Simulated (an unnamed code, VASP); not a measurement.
KH2: VASP beside the unnamed code

```
K H
1.0
     3.93703   -2.55583    0.00130
     3.93703    2.55583    0.00130
    -0.19000    0.00000    5.64958
K H
2 4
Direct
  0.82806 0.82806 0.74756
  0.17194 0.17194 0.25244
  0.53893 0.53893 0.04192
  0.18380 0.18380 0.74813
  0.46107 0.46107 0.95808
  0.81620 0.81620 0.25187
```

Change from the starting cell: the structure that the rattled cadmium chloride type (R-3m, No. 166) fell into.

Alike in both runs: functional PBE; k mesh 6 × 6 × 4; occupations gaussian, width 0.02 eV; no spin polarisation.

The unnamed code relaxed the structure, and its values are those at the end. VASP's run is a single point on that final structure, the one shown.

|  | VASP | unnamed code |
| --- | --- | --- |
| version | VASP 6.6.1 | unnamed code |
| potentials or method | VASP PAW PBE potentials, release 64 (K_sv, H) | scalar-relativistic, plane waves, PAW |
| plane-wave cutoff (eV) | 520 | 420 |
| valence electrons in the cell | 22 | 22 |

VASP gave:

- gap on the k mesh at the Fermi level (eV): 3.23
- least direct gap on the mesh (eV): 3.30
- pressure (GPa): -0.1
- rms of the force components (eV/Å): 0.004

What did the unnamed code give for the same quantities?

gap on the k mesh at the Fermi level (eV): 3.24; least direct gap on the mesh (eV): 3.30; pressure (GPa): 0.0; rms of the force components (eV/Å): 0.000.

How long it took:

- unnamed code: 32 s of wall time on 1 thread of an Arm Neoverse V1, started by `dft run input.yaml --threads 1 --pin off --max-ram 2560MiB --backend cpu --events-out ev --progress --plain --runs-dir out`.

Each run was timed once on a host shared with other jobs, which can slow it. The unnamed code's time covers its whole relaxation, of 6 steps. The unnamed code was a development build. These times show the scale of the cost.
